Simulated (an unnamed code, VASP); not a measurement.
**One calculation of LiNbO3, two programs**

```
CELL_PARAMETERS angstrom
2.60451 1.50371 4.73865
-2.60451 1.50371 4.73865
0.00000 -3.00742 4.73865
ATOMIC_POSITIONS crystal
Li 0.35668 0.35668 0.35668
Li 0.64332 0.64332 0.64332
Nb 0.14378 0.14378 0.14378
Nb 0.85622 0.85622 0.85622
O 0.56169 0.95604 0.21559
O 0.21559 0.56169 0.95604
O 0.95604 0.21559 0.56169
O 0.43831 0.04396 0.78441
O 0.78441 0.43831 0.04396
O 0.04396 0.78441 0.43831
```

Alike in both runs: functional r2SCAN; k mesh 6 × 6 × 6; occupations gaussian, width 0.02 eV; no spin polarisation.

The unnamed code relaxed the structure, and its values are those at the end. VASP's run is a single point on that final structure, the one shown.

```csv
,VASP,unnamed code
version,VASP 6.6.1,unnamed code
potentials or method,"VASP PAW PBE potentials, release 64 (Li_sv, Nb_sv, O)","scalar-relativistic, plane waves, PAW"
plane-wave cutoff (eV),520,500
valence electrons in the cell,68,68
```

The unnamed code gave:

| Quantity | Value |
| --- | --- |
| gap on the k mesh at the Fermi level (eV) | 4.43 |
| least direct gap on the mesh (eV) | 4.43 |
| rms of the force components (eV/Å) | 0.002 |

Problem. What did VASP give for the same quantities?

Solution. gap on the k mesh at the Fermi level (eV): 4.42; least direct gap on the mesh (eV): 4.42; rms of the force components (eV/Å): 0.022.

VASP's potentials were made for PBE, not for r2SCAN. With one functional, cell and mesh, what is left measures potentials, basis and numerics.

Noted on VASP's run: the cutoff is under 1.25 times that of the potentials, so the pressure is a little rough.

Run times:

|  | unnamed code | VASP |
| --- | --- | --- |
| wall time | 67 s | not given |
| run on | 2 threads | 1 core |
| processor | Intel Xeon Platinum 8488C (Sapphire Rapids) | AMD EPYC 7R13 (Zen 3) |
| launch command | `dft run input.yaml --threads 2 --pin off --max-ram 5120MiB --backend cpu --events-out ev --progress --plain --runs-dir out` | `mpirun -np 1 vasp_std > vasp.out` |

Each time is that of a single run on a host shared with other jobs, which can slow it. The unnamed code's time covers its whole relaxation, of 5 steps. The unnamed code was a development build. These times show the scale of the cost.
